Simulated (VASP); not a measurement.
# CsCaH3 in VASP: further runs

The runs below take CsCaH3 through single point, with LDA.

Everything below comes from runs of VASP 6.6.1. Logs are shortened: lines on timing, memory, paths and dates and some standing lists are left out, and cuts for length are marked.

### Step 1. The cell of the first run

Symmetry: R-3m, No. 166, trigonal system. The conventional cell has a = 6.470 Å, b = 6.470 Å, c = 8.164 Å, α = 90.00°, β = 90.00°, γ = 120.00°. Cs (site symmetry -3m) has 12 H at 3.23 to 3.30 Å and 8 Ca at 3.98 to 4.08 Å within 4.3 Å. Ca (site symmetry -3m) has 6 H at 2.31 Å within 3.1 Å. Within 3.1 Å of H (site symmetry 2/m) lie 2 Ca at 2.31 Å.

### Step 2. Single point, LDA

INCAR

```
SYSTEM = CsCaH3
PREC = Accurate
ENCUT = 500
EDIFF = 1E-6
ISMEAR = -1
SIGMA = 0.02
LREAL = .False.
LASPH = .True.
NELM = 120
ALGO = Normal
ISIF = 2
LWAVE = .False.
LCHARG = .False.
NBANDS = 19
GGA_COMPAT = .False.
```

KPOINTS

```
Automatic mesh
0
Gamma
  4 4 4
  0 0 0
```

POSCAR

```
CsCaH3
1.0
    4.6211860000      0.0462118600      0.0462118600
    0.0462118600      4.6211860000      0.0462118600
    0.0462118600      0.0462118600      4.6211860000
Cs Ca H
1 1 3
Direct
    0.0000000000      0.0000000000      0.0000000000
    0.5000000000      0.5000000000      0.5000000000
    0.5000000000      0.0000000000      0.5000000000
    0.0000000000      0.5000000000      0.5000000000
    0.5000000000      0.5000000000      0.0000000000
```

Potentials or basis: VASP PAW LDA potentials, release 64 (Cs_sv, Ca_sv, H).

Command:

```console
$ cat potpaw_LDA.64/Cs_sv/POTCAR potpaw_LDA.64/Ca_sv/POTCAR potpaw_LDA.64/H/POTCAR > POTCAR
$ mpirun -np 1 vasp_std > vasp.out
```

OUTCAR:

```text
SYSTEM = CsCaH3
   PREC = Accurate
   ENCUT = 500
   EDIFF = 1E-6
   ISMEAR = -1
   LREAL = .False.
   LASPH = .True.
   NELM = 120
   ISIF = 2

 ion  position               nearest neighbor table
   1  0.000  0.000  0.000-
   2  0.500  0.500  0.500-
   3  0.500  0.000  0.500-
   4  0.000  0.500  0.500-
   5  0.500  0.500  0.000-

  LATTYP: Found a trigonal (rhomboedric) cell.
 ALAT       =     4.6216480955
 COS(alpha) =     0.0200959808

  Lattice vectors:

 A1 = (   4.6211860000,   0.0462118600,   0.0462118600)
 A2 = (   0.0462118600,   4.6211860000,   0.0462118600)
 A3 = (   0.0462118600,   0.0462118600,   4.6211860000)

Analysis of symmetry for initial positions (statically):
=====================================================================
 Subroutine PRICEL returns:
 Original cell was already a primitive cell.

 Routine SETGRP: Setting up the symmetry group for a
 trigonal (rhombohedral) supercell.

 Subroutine GETGRP returns: Found 12 space group operations
 (whereof 12 operations were pure point group operations)
 out of a pool of 12 trial point group operations.

The static configuration has the point symmetry D_3d.

Analysis of symmetry for dynamics (positions and initial velocities):
=====================================================================
 Subroutine PRICEL returns:
 Original cell was already a primitive cell.

 Routine SETGRP: Setting up the symmetry group for a
 trigonal (rhombohedral) supercell.

 Subroutine GETGRP returns: Found 12 space group operations
 (whereof 12 operations were pure point group operations)
 out of a pool of 12 trial point group operations.

The dynamic configuration has the point symmetry D_3d.

 Subroutine INISYM returns: Found 12 space group operations
 (whereof 12 operations are pure point group operations),
 and found     1 'primitive' translations

----------------------------------------------------------------------------------------

                                     Primitive cell

  volume of cell :      98.6577

  direct lattice vectors                    reciprocal lattice vectors
[... 77 lines left out ...]
   LSORBIT =      F    spin-orbit coupling
   LASPH  =      T    aspherical Exc in radial PAW
   ENCUT  =  500.0 eV  36.75 Ry    6.06 a.u.   8.43  8.43  8.43*2*pi/ulx,y,z
   NELM   =    120;   NELMIN=  2; NELMDL= -5     # of ELM steps
   EDIFF  = 0.1E-05   stopping-criterion for ELM
   LREAL  =      F    real-space projection
   EDIFFG = 0.1E-04   stopping-criterion for IOM
   NSW    =      0    number of steps for IOM
   IBRION =     -1    ionic relax: 0-MD 1-quasi-New 2-CG
   NFREE  =      0    steps in history (QN), initial steepest desc. (CG)
   ISIF   =      2    stress and relaxation
   ISYM   =      2    0-nonsym 1-usesym 2-fastsym
   POTIM  = 0.5000    time-step for ionic-motion
   TEBEG  =    0.0;   TEEND  =   0.0 temperature during run
   PSTRESS=    0.0 pullay stress
   NELECT =      22.0000    total number of electrons
   NUPDOWN=      -1.0000    fix difference up-down
   EMIN   =  10.00;   EMAX   =-10.00  energy-range for DOS
   EFERMI =   0.00;   METHOD = LEGACY
   ISMEAR =    -1;   SIGMA  =   0.02  broadening in eV -4-tet -1-fermi 0-gaus
   EFERMI_NEDOS =   21; number of points for ismear=-14 and -15
   IALGO  =     38    algorithm
   IMIX   =      4    mixing-type and parameters
     AMIX     =   0.40;   BMIX     =  1.00
     AMIX_MAG =   1.60;   BMIX_MAG =  1.00
  volume/ion in A,a.u.               =      19.73       133.15
  Fermi-wavevector in a.u.,A,eV,Ry     =   0.992747  1.876021 13.409186  0.985547
  Thomas-Fermi vector in A             =   2.124581
   LORBIT       =      0    0 simple, 1 ext, 2 COOP (PROOUT), +10 PAW based schemes
   GGA     = CA    functional components
   LHFCALC =     F    Hartree Fock is set to
   AEXX    =    0.0000 exact exchange contribution
   IVDW    =     0    specifies the selected vdW correction
   LEPSILON=     F    determine dielectric tensor
   LRPA    =     F    only Hartree local field effects (RPA)
 non-spin polarized calculation
  energy-cutoff  :      500.00
  volume of cell :       98.66
 maximum number of plane-waves:      2517
 NGX is ok and might be reduce to    36

 number of electron      22.0000008 magnetization

 Free energy of the ion-electron system (eV)
  ---------------------------------------------------
  ext. energy  EPLUGINS =         0.00000000
  ---------------------------------------------------
  free energy    TOTEN  =       -15.88023252 eV

  energy without entropy =      -15.88023252  energy(sigma->0) =      -15.88023252

 E-fermi :   0.0932     XC(G=0):  -8.3905

 val. band max:       -0.4768896952   @ k =   0.5000   0.5000   0.0000
 cond. band min:       2.2715023480   @ k =   0.5000   0.5000   0.0000
 fundamental gap:      2.7483920432
 Fermi energy:         0.0931581142

 k-point     1 :       0.0000    0.0000    0.0000
  band No.  band energies     occupation
      1     -39.0754      2.00000
      2     -20.6660      2.00000
      3     -20.3891      2.00000
      4     -20.3891      2.00000
      5     -20.3691      2.00000
      6      -7.3994      2.00000
[... 263 lines left out ...]
      6      -7.6930      2.00000
[... 11 lines left out ...]
     18       8.0414      0.00000
     19       8.0426      0.00000

------------------------ aborting loop because EDIFF is reached ----------------------------------------

  FORCE on cell =-STRESS in cart. coord.  units (eV):
  Direction    XX          YY          ZZ          XY          YZ          ZX
  --------------------------------------------------------------------------------------
  -------------------------------------------------------------------------------------
  Total       -1.4321200     -1.4321200     -1.4321200     -0.2262761     -0.2262761     -0.2262761
  in kB      -23.2572894    -23.2572894    -23.2572894     -3.6746702     -3.6746702     -3.6746702
  external PRESSURE =     -23.2572894 kB  Pullay stress =       0.0000000 kB

 VOLUME and BASIS-vectors are now :
 -----------------------------------------------------------------------------
  energy-cutoff  :      500.00
  volume of cell :       98.66
      direct lattice vectors                 reciprocal lattice vectors
     4.621186000  0.046211860  0.046211860     0.216437525 -0.002142946 -0.002142946
     0.046211860  4.621186000  0.046211860    -0.002142946  0.216437525 -0.002142946
     0.046211860  0.046211860  4.621186000    -0.002142946 -0.002142946  0.216437525

 POSITION                                       TOTAL-FORCE (eV/Angst)
 -----------------------------------------------------------------------------------
      0.00000      0.00000      0.00000         0.000000     -0.000000     -0.000000
      2.35680      2.35680      2.35680        -0.000000      0.000000      0.000000
      2.33370      0.04621      2.33370         0.000000     -0.000000     -0.000000
      0.04621      2.33370      2.33370         0.000000     -0.000000     -0.000000
      2.33370      2.33370      0.04621         0.000000     -0.000000     -0.000000
 -----------------------------------------------------------------------------------
    total drift:                                0.000000      0.000000      0.000000

  FREE ENERGIE OF THE ION-ELECTRON SYSTEM (eV)
  ---------------------------------------------------
  free  energy   TOTEN  =       -15.8802325196 eV

  energy  without entropy=      -15.8802325196  energy(sigma->0) =      -15.88023252
```

OSZICAR:

```text
N       E                     dE             d eps       ncg     rms          rms(c)
DAV:   1     0.139073421203E+03    0.13907E+03   -0.99981E+03   494   0.990E+02
DAV:   2    -0.725890520939E+01   -0.14633E+03   -0.14178E+03   602   0.241E+02
DAV:   3    -0.170179990900E+02   -0.97591E+01   -0.97234E+01   806   0.544E+01
DAV:   4    -0.174289395947E+02   -0.41094E+00   -0.41040E+00   712   0.797E+00
DAV:   5    -0.174364256588E+02   -0.74861E-02   -0.74852E-02   712   0.101E+00    0.654E+00
DAV:   6    -0.162248445027E+02    0.12116E+01   -0.11544E+00   539   0.415E+00    0.320E+00
DAV:   7    -0.158767293436E+02    0.34812E+00   -0.15218E+00   565   0.426E+00    0.755E-01
DAV:   8    -0.158854331285E+02   -0.87038E-02   -0.14849E-01   617   0.181E+00    0.331E-01
DAV:   9    -0.158802369479E+02    0.51962E-02   -0.13259E-02   601   0.509E-01    0.568E-02
DAV:  10    -0.158802370352E+02   -0.87336E-07   -0.17585E-03   695   0.217E-01    0.262E-02
DAV:  11    -0.158802385693E+02   -0.15341E-05   -0.40597E-05   638   0.316E-02    0.216E-02
DAV:  12    -0.158802373297E+02    0.12397E-05   -0.48093E-05   735   0.477E-02    0.177E-02
DAV:  13    -0.158802325371E+02    0.47925E-05   -0.21573E-05   592   0.208E-02    0.592E-03
DAV:  14    -0.158802325196E+02    0.17472E-07   -0.14247E-06   437   0.792E-03
   1 F= -.15880233E+02 E0= -.15880233E+02  d E =-.235611E-13
```

It took 38 s on 1 thread of Intel Xeon 8481C, shared host; peak memory 0.18 GiB.

Results:

```yaml
Free_energy: -15.8802 eV
Pressure: -2.3 GPa
Band_gap_on_the_k_mesh: 2.75 eV
```

Caveat: spin-orbit coupling is left out, which moves the levels of the heavy elements.

(Part 1 of 2 ends here.)
